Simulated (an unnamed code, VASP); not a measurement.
One calculation of NaGa3, two programs

File INCAR:

```
ALGO = Normal
EDIFF = 1E-6
ENCUT = 520
GGA = CA
ISIF = 2
ISMEAR = 1
LASPH = True
LCHARG = False
LREAL = False
LWAVE = False
NBANDS = 31
NELM = 60
PREC = Accurate
SIGMA = 0.1
```

File KPOINTS:

```
k-points
0
Gamma
  4 4 4
```

The input POSCAR:

```
NaGa3
1.0
    4.2456200000      0.0009000000      0.0234600000
    0.0009000000      4.2683400000     -0.0636300000
    0.0234600000     -0.0636300000      4.2995000000
Na Ga
1 3
Direct
    0.0016448550      0.0021738736      1.0006005741
    0.9969000000      0.5002300000      0.5100200000
    0.5013800000      0.0047400000      0.5068800000
    0.4916200000      0.4950400000      0.9987700000
```

Input for the unnamed code:

```yaml
crystal:
  lattice:
    - [4.24562, 0.0009, 0.02346]
    - [0.0009, 4.26834, -0.06363]
    - [0.02346, -0.06363, 4.2995]
  atoms:
    - { symbol: Na, position: [0.0016448549904804386, 0.002173873557979638, 1.0006005741310424] }
    - { symbol: Ga, position: [0.9969, 0.50023, 0.51002] }
    - { symbol: Ga, position: [0.50138, 0.00474, 0.50688] }
    - { symbol: Ga, position: [0.49162, 0.49504, 0.99877] }
basis:
  ecutwfc: 540.0
  xc_grid: 2
kpoints:
  mp_grid:
    grid: [4, 4, 4]
hamiltonian:
  xc: lda
scf:
  convergence:
    dr2_threshold: 1.0e-09
  occupations:
    method: cold
output:
  forces: true
  stress: true
```

Alike in both runs: task single point; functional LDA; k mesh 4 × 4 × 4; no spin polarisation.

|  | VASP | unnamed code |
| --- | --- | --- |
| version | VASP 6.6.1 | unnamed code |
| potentials or method | VASP PAW LDA potentials, release 64 (Na_pv, Ga_d), cutoff 520 eV | plane waves, PAW |
| occupations | methfessel-paxton of order 1, width 0.1 eV | cold |
| valence electrons in the cell | 46 | 48 |

```tsv
	VASP	unnamed code	unnamed code less VASP
pressure (GPa)	-2.5	-2.6	-0.05
traceless stress, the component that is largest in VASP (GPa)	0.95	0.93	-0.018
rms of the force components (eV/Å)	0.080	0.079	-0.0008
```

LDA's correlation is that of Perdew and Zunger in VASP and of Perdew and Wang (1992) in the unnamed code. Atom by atom the forces differ by 0.001 eV/Å (rms over components). VASP's potentials hold 46 valence electrons a cell and the unnamed code's 48, so a difference there can come from the potentials and not from the codes. The unnamed code's warnings: stress scf threshold loose.

The k mesh is coarse, so the values compare programs but aren't converged.
